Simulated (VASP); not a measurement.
# GaN: single point with PBE

GaN:

```
CELL_PARAMETERS angstrom
2.99178 0.00000 0.00000
-1.49589 2.59096 0.00000
0.00000 0.00000 4.88423
ATOMIC_POSITIONS crystal
Ga 0.66667 0.33333 0.49970
Ga 0.33333 0.66667 0.99970
N 0.66667 0.33333 0.87530
N 0.33333 0.66667 0.37530
```

```yaml
Program: VASP 6.6.1
Task: single point
Functional: PBE
Potentials_or_basis: VASP PAW PBE potentials, release 64 (Ga_d, N)
Cutoff: 520 eV
k_mesh: 12 × 12 × 6
Occupations: gaussian, width 0.02 eV
Spin: no spin polarisation
```

```json
{"Pressure": "59.5 GPa", "Band gap on the k mesh": "3.15 eV"}
```

Stress tensor (GPa, compression positive):
```
59.52  0.00  0.00
 0.00 59.52  0.00
 0.00  0.00 59.61
```

Levels at points of the mesh, in eV from the valence-band top:
```
           k point  band 16  band 17  band 18  band 19  band 20  band 21
(0.00, 0.00, 0.00)    -0.09     0.00     0.00     3.15     5.55    10.24
(0.50, 0.00, 0.00)    -3.48    -2.83    -1.26     5.57     6.20     6.97
(0.00, 0.00, 0.50)    -0.66    -0.66    -0.66     5.46     5.46     9.45
(0.50, 0.00, 0.50)    -2.45    -2.36    -2.36     4.93     4.93     8.91
```

Run time: 50 s on 1 thread of Intel(R) Xeon(R) Platinum 8259CL CPU @ 2.50GHz (Skylake/Cascade Lake), with other jobs on the host, peak memory 0.19 GiB.

Caveat: the cell stands under pressure. A k mesh can miss the band edges.
